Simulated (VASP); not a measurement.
# TaNbN2 (Fmm2) in VASP: single point with PBE

Aim: the single point of TaNbN2 with PBE.

All numbers are computed with VASP 6.6.1; they aren't measurements. Logs are shortened: lines on timing, memory, paths and dates and some standing lists are left out, and cuts for length are marked.

## (1) The cell of the first run

Symmetry: Fmm2, No. 42, orthorhombic system. Conventional cell: a = 4.478 Å, b = 6.572 Å, c = 7.542 Å, α = 90.00°, β = 90.00°, γ = 90.00°. Ta (site symmetry mm2) has 3 Nb at 2.10 to 2.79 Å and 2 N at 2.31 Å within 2.8 Å. Within 2.8 Å of Nb (site symmetry mm2) lie 6 N at 2.08 to 2.75 Å and 3 Ta at 2.10 to 2.79 Å. N (site symmetry m) has 3 Nb at 2.08 to 2.75 Å and 3 N at 2.31 to 2.73 Å and 1 Ta at 2.31 Å within 2.8 Å.

## (2) Single point, PBE

The input, INCAR:

```
SYSTEM = TaNbN2
PREC = Accurate
ENCUT = 520
EDIFF = 1E-6
ISMEAR = 0
SIGMA = 0.1
LREAL = .False.
LASPH = .True.
NELM = 80
ALGO = Normal
ISIF = 2
LWAVE = .False.
LCHARG = .True.
GGA = PE
LELF = .True.
LVHAR = .True.
NBANDS = 25
```

The input, KPOINTS:

```
Automatic mesh
0
Gamma
  6 6 6
  0 0 0
```

The input, POSCAR:

```
TaNbN2
1.0
    0.0000000000      3.2857850000      3.7709541000
    2.2388229800      0.0000000000      3.7709541000
    2.2388229800      3.2857850000      0.0000000000
Ta Nb N
1 1 2
Direct
    0.1142262200      0.1142262200      0.8857737800
    0.8360805800      0.8360805800      0.1639194200
    0.2361677700      0.6522652600      0.3477347400
    0.6522652600      0.2361677700      0.7638322300
```

Potentials or basis: VASP PAW PBE potentials, release 64 (Ta_pv, Nb_sv, N).

Launch:

```sh
$ cat potpaw_PBE.64/Ta_pv/POTCAR potpaw_PBE.64/Nb_sv/POTCAR potpaw_PBE.64/N/POTCAR > POTCAR
$ mpirun -np 1 vasp_std > vasp.out
```

OUTCAR:

```text
SYSTEM = TaNbN2
   PREC = Accurate
   ENCUT = 520
   EDIFF = 1E-6
   ISMEAR = 0
   LREAL = .False.
   LASPH = .True.
   NELM = 80
   ISIF = 2
   GGA = PE

 ion  position               nearest neighbor table
   1  0.114  0.114  0.886-   2 2.10   3 2.31   4 2.31   2 2.79   2 2.79
   2  0.836  0.836  0.164-   3 2.08   4 2.08   1 2.10   1 2.79   1 2.79
   3  0.236  0.652  0.348-   2 2.08   1 2.31
   4  0.652  0.236  0.764-   2 2.08   1 2.31

  LATTYP: Found a face centered orthorhombic cell.
 ALAT       =     4.4776459600
 B/A-ratio  =     1.4676394826
 C/A-ratio  =     1.6843467008

  Lattice vectors:

 A1 = (   0.0000000000,   3.2857850000,   3.7709541000)
 A2 = (   2.2388229800,   0.0000000000,   3.7709541000)
 A3 = (   2.2388229800,   3.2857850000,   0.0000000000)

Analysis of symmetry for initial positions (statically):
=====================================================================
 Subroutine PRICEL returns:
 Original cell was already a primitive cell.

 Routine SETGRP: Setting up the symmetry group for a
 face centered orthorhombic supercell.

 Subroutine GETGRP returns: Found  4 space group operations
 (whereof  4 operations were pure point group operations)
 out of a pool of  8 trial point group operations.

The static configuration has the point symmetry C_2v.

Analysis of symmetry for dynamics (positions and initial velocities):
=====================================================================
 Subroutine PRICEL returns:
 Original cell was already a primitive cell.

 Routine SETGRP: Setting up the symmetry group for a
 face centered orthorhombic supercell.

 Subroutine GETGRP returns: Found  4 space group operations
 (whereof  4 operations were pure point group operations)
 out of a pool of  8 trial point group operations.

The dynamic configuration has the point symmetry C_2v.

 Subroutine INISYM returns: Found  4 space group operations
 (whereof  4 operations are pure point group operations),
 and found     1 'primitive' translations

----------------------------------------------------------------------------------------

[... 77 lines left out ...]
 [... further k-points ...]
   k-points           NKPTS =     46   k-points in BZ     NKDIM =     46   number of bands    NBANDS=     25
   number of dos      NEDOS =    301   number of ions     NIONS =      4
   total plane-waves  NPLWV =  43200
   dimension x,y,z NGX =    40 NGY =   36 NGZ =   30
   dimension x,y,z NGXF=    80 NGYF=   72 NGZF=   60
   ions per type =               1   1   2
   NGX,Y,Z   is equivalent  to a cutoff of  13.30, 13.65, 12.54 a.u.
   NGXF,Y,Z  is equivalent  to a cutoff of  26.59, 27.29, 25.09 a.u.
 SYSTEM =  TaNbN2
   PREC   = accura    normal or accurate (medium, high low for compatibility)
   ISTART =      0    job   : 0-new  1-cont  2-samecut
   ICHARG =      2    charge: 1-file 2-atom 10-const
   ISPIN  =      1    spin polarized calculation?
   LNONCOLLINEAR =      F non collinear calculations
   LSORBIT =      F    spin-orbit coupling
   LASPH  =      T    aspherical Exc in radial PAW
   ENCUT  =  520.0 eV  38.22 Ry    6.18 a.u.   9.30  8.15  7.39*2*pi/ulx,y,z
   NELM   =     80;   NELMIN=  2; NELMDL= -5     # of ELM steps
   EDIFF  = 0.1E-05   stopping-criterion for ELM
   LREAL  =      F    real-space projection
[... 7 lines left out ...]
   TEBEG  =    0.0;   TEEND  =   0.0 temperature during run
   PSTRESS=    0.0 pullay stress
   NELECT =      34.0000    total number of electrons
   NUPDOWN=      -1.0000    fix difference up-down
   EMIN   =  10.00;   EMAX   =-10.00  energy-range for DOS
   EFERMI =   0.00;   METHOD = LEGACY
   ISMEAR =     0;   SIGMA  =   0.10  broadening in eV -4-tet -1-fermi 0-gaus
   EFERMI_NEDOS =   21; number of points for ismear=-14 and -15
   IALGO  =     38    algorithm
   IMIX   =      4    mixing-type and parameters
     AMIX     =   0.40;   BMIX     =  1.00
     AMIX_MAG =   1.60;   BMIX_MAG =  1.00
  volume/ion in A,a.u.               =      13.87        93.60
  Fermi-wavevector in a.u.,A,eV,Ry     =   1.390554  2.627765 26.308763  1.933640
  Thomas-Fermi vector in A             =   2.514478
   LORBIT       =      0    0 simple, 1 ext, 2 COOP (PROOUT), +10 PAW based schemes
   GGA     = PE    functional components
   LHFCALC =     F    Hartree Fock is set to
   AEXX    =    0.0000 exact exchange contribution
   IVDW    =     0    specifies the selected vdW correction
   LEPSILON=     F    determine dielectric tensor
   LRPA    =     F    only Hartree local field effects (RPA)
 non-spin polarized calculation
 Gauss-broadening in eV      SIGMA  =   0.10
  energy-cutoff  :      520.00
  volume of cell :       55.48
 maximum number of plane-waves:      1515
 NGX is ok and might be reduce to    40
   NGX = 19   NGY = 17   NGZ = 15

 number of electron      34.0000001 magnetization

 Free energy of the ion-electron system (eV)
  ---------------------------------------------------
  ext. energy  EPLUGINS =         0.00000000
  ---------------------------------------------------
  free energy    TOTEN  =       -32.08074498 eV

  energy without entropy =      -32.06141168  energy(sigma->0) =      -32.07107833

 E-fermi :   7.2099     XC(G=0): -11.7793

 val. band max:        7.1978919787   @ k =  -0.1667   0.1667   0.0000
 cond. band min:       7.2394585457   @ k =  -0.3333   0.1667   0.1667
 fundamental gap:      0.0415665670
 Fermi energy:         7.2099206304

 k-point     1 :       0.0000    0.0000    0.0000
  band No.  band energies     occupation
      1     -47.7172      2.00000
      2     -28.8587      2.00000
      3     -27.9669      2.00000
      4     -27.8083      2.00000
      5     -23.9323      2.00000
      6     -23.8209      2.00000
[... 661 lines left out ...]
     24      12.0157      0.00000
     25      12.1289      0.00000

 [... further k-points ...]
[... 5 lines left out ...]
  --------------------------------------------------------------------------------------
  -------------------------------------------------------------------------------------
  Total        0.9019585     -8.7722882     17.5694568      0.0000000      0.0000000      0.0000000
  in kB       26.0469585   -253.3280811    507.3746645      0.0000000      0.0000000      0.0000000
  external PRESSURE =      93.3645140 kB  Pullay stress =       0.0000000 kB

 VOLUME and BASIS-vectors are now :
 -----------------------------------------------------------------------------
  energy-cutoff  :      520.00
  volume of cell :       55.48
      direct lattice vectors                 reciprocal lattice vectors
     0.000000000  3.285785000  3.770954100    -0.223331637  0.152170638  0.132592439
     2.238822980  0.000000000  3.770954100     0.223331637 -0.152170638  0.132592439
     2.238822980  3.285785000  0.000000000     0.223331637  0.152170638 -0.132592439

 POSITION                                       TOTAL-FORCE (eV/Angst)
 -----------------------------------------------------------------------------------
      2.23882      3.28579      0.86148         0.000000      0.000000      8.370459
      2.23882      3.28579      6.30564         0.000000      0.000000     -9.579495
      2.23882      1.91858      3.35024         0.000000     -0.253762      0.604518
      2.23882      4.65299      3.35024         0.000000      0.253762      0.604518
 -----------------------------------------------------------------------------------
    total drift:                               -0.000001      0.000005     -0.001071

  FREE ENERGIE OF THE ION-ELECTRON SYSTEM (eV)
  ---------------------------------------------------
  free  energy   TOTEN  =       -32.0807449787 eV

  energy  without entropy=      -32.0614116832  energy(sigma->0) =      -32.07107833
```

OSZICAR:

```text
N       E                     dE             d eps       ncg     rms          rms(c)
DAV:   1     0.322497668827E+03    0.32250E+03   -0.18283E+04  2300   0.139E+03
DAV:   2    -0.125262463345E+02   -0.33502E+03   -0.31837E+03  2785   0.462E+02
DAV:   3    -0.358565356453E+02   -0.23330E+02   -0.22508E+02  3911   0.102E+02
DAV:   4    -0.369679861730E+02   -0.11115E+01   -0.11045E+01  3135   0.201E+01
DAV:   5    -0.369996036006E+02   -0.31617E-01   -0.31584E-01  3484   0.303E+00    0.227E+01
DAV:   6    -0.364981001845E+02    0.50150E+00   -0.44238E+01  3089   0.368E+01    0.162E+01
DAV:   7    -0.321309319141E+02    0.43672E+01   -0.13135E+01  3116   0.203E+01    0.855E+00
DAV:   8    -0.321303955851E+02    0.53633E-03   -0.17704E+00  2868   0.865E+00    0.236E+00
DAV:   9    -0.320827488803E+02    0.47647E-01   -0.26284E-01  3476   0.430E+00    0.113E+00
DAV:  10    -0.320805130231E+02    0.22359E-02   -0.25906E-02  3148   0.111E+00    0.592E-01
DAV:  11    -0.320807321733E+02   -0.21915E-03   -0.43961E-03  3217   0.526E-01    0.111E-01
DAV:  12    -0.320807436966E+02   -0.11523E-04   -0.36462E-04  2929   0.165E-01    0.417E-02
DAV:  13    -0.320807444076E+02   -0.71097E-06   -0.51355E-05  3597   0.618E-02    0.837E-03
DAV:  14    -0.320807449787E+02   -0.57104E-06   -0.38872E-06  2871   0.168E-02
   1 F= -.32080745E+02 E0= -.32071078E+02  d E =-.193333E-01
```

Wall time 63 s (1 thread of Intel Xeon 6975P-C, shared host); peak memory 0.24 GiB.

What came out:

- Free energy: -32.0807 eV
- Pressure: 9.3 GPa
- Largest force: 9.579 eV/Å
- Band gap on the k mesh: zero (band 17 reaches 8.00 eV, above the bottom of band 18 at 7.02 eV)

Forces in eV/Å, atoms in the order of the input:
```
Ta   0.000  0.000  8.370
Nb   0.000  0.000 -9.579
N    0.000 -0.254  0.605
N    0.000  0.254  0.605
```

Caveat: spin-orbit coupling is left out, which moves the levels of the heavy elements; forces of over 1 eV/Å act on the atoms, so gaps and moduli don't describe the material at rest.
